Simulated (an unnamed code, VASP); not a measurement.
# Two plane-wave programs on SrScH6

```xyz
8
Lattice="3.6644 0.0000 -0.0039 0.0000 3.6253 0.0000 -0.1679 0.0000 5.5727" Properties=species:S:1:pos:R:3 pbc="T T T"
Sr    0.0094    1.8126    5.2919
Sc    1.8284    0.0000    2.5323
H     0.0214    0.0000    3.4742
H     1.8208    0.0000    4.6133
H     1.6844    1.8126    3.5123
H     0.1349    0.0000    1.3051
H     2.0450    1.8126    1.3523
H     0.8612    1.8126    2.9860
```

Change from the starting cell: the structure that the rattled cell fell into.

Alike in both runs: functional PBE; k mesh 6 × 6 × 4; occupations gaussian, width 0.1 eV; no spin polarisation.

The unnamed code relaxed the structure, and its values are those at the end. VASP's run is a single point on that final structure, the one shown.

|  | VASP | unnamed code |
| --- | --- | --- |
| version | VASP 6.6.1 | unnamed code |
| potentials or method | VASP PAW PBE potentials, release 64 (Sr_sv, Sc_sv, H) | scalar-relativistic, plane waves, PAW |
| plane-wave cutoff (eV) | 520 | 420 |
| valence electrons in the cell | 27 | 27 |

The unnamed code gave:

```
gap on the k mesh at the Fermi level (eV) : none
pressure (GPa)                            : -0.1
rms of the force components (eV/Å)        : 0.012
```

**Question.** What did VASP give for the same quantities?

**Answer.** gap on the k mesh at the Fermi level (eV): none; pressure (GPa): 0.0; rms of the force components (eV/Å): 0.011.

A gap of «none» marks a metal or a gap that the smearing closes.

Time and hardware:

- unnamed code: 44 s of wall time on 1 thread of an Arm Neoverse V1, started by `dft run input.yaml --threads 1 --pin off --max-ram 2048MiB --backend cpu --events-out ev --progress --plain --runs-dir out`.

Each run was timed once on a host shared with other jobs, which can slow it. The unnamed code's time covers its whole relaxation, of 4 steps. The unnamed code was a development build. These times show the scale of the cost.
